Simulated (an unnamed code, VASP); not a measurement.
# SiGe in VASP and in the unnamed code

```
Si Ge
1.0
     3.67423    0.00000    0.00000
    -1.83711    3.18198    0.00000
     0.00000    0.00000    7.28450
Si Ge
2 2
Direct
  0.66667 0.33333 0.87461
  0.33333 0.66667 0.37461
  0.66667 0.33333 0.50039
  0.33333 0.66667 0.00039
```

Alike in both runs: task single point; functional r2SCAN; k mesh 12 × 12 × 6; occupations gaussian, width 0.05 eV; no spin polarisation.

```csv
,VASP,unnamed code
version,VASP 6.6.1,unnamed code
potentials or method,"VASP PAW PBE potentials, release 64 (Si, Ge_d)","scalar-relativistic, plane waves, PAW"
plane-wave cutoff (eV),520,500
valence electrons in the cell,36,36
```

```csv
,VASP,unnamed code,unnamed code less VASP
gap on the k mesh at the Fermi level (eV),none,none,-
pressure (GPa),3.9,4.0,+0.03
"traceless stress, the component that is largest in VASP (GPa)",-18.93,-18.90,+0.030
rms of the force components (eV/Å),0.520,0.519,-0.0017
```

VASP's potentials were made for PBE, not for r2SCAN. Atom by atom the forces differ by 0.002 eV/Å (rms over components). A gap of «none» marks a metal or a gap that the smearing closes.

Time and hardware:

- unnamed code: 45 s of wall time on 1 thread of an Intel Xeon at 2.5 GHz (Skylake/Cascade Lake), started by `dft run input.yaml --threads 1 --pin off --max-ram 2560MiB --backend cpu --events-out ev --progress --plain --runs-dir out`.

Each time is that of a single run on a host shared with other jobs, which can slow it. A run may also have computed things that aren't shown. The unnamed code was a development build. These times show the scale of the cost.
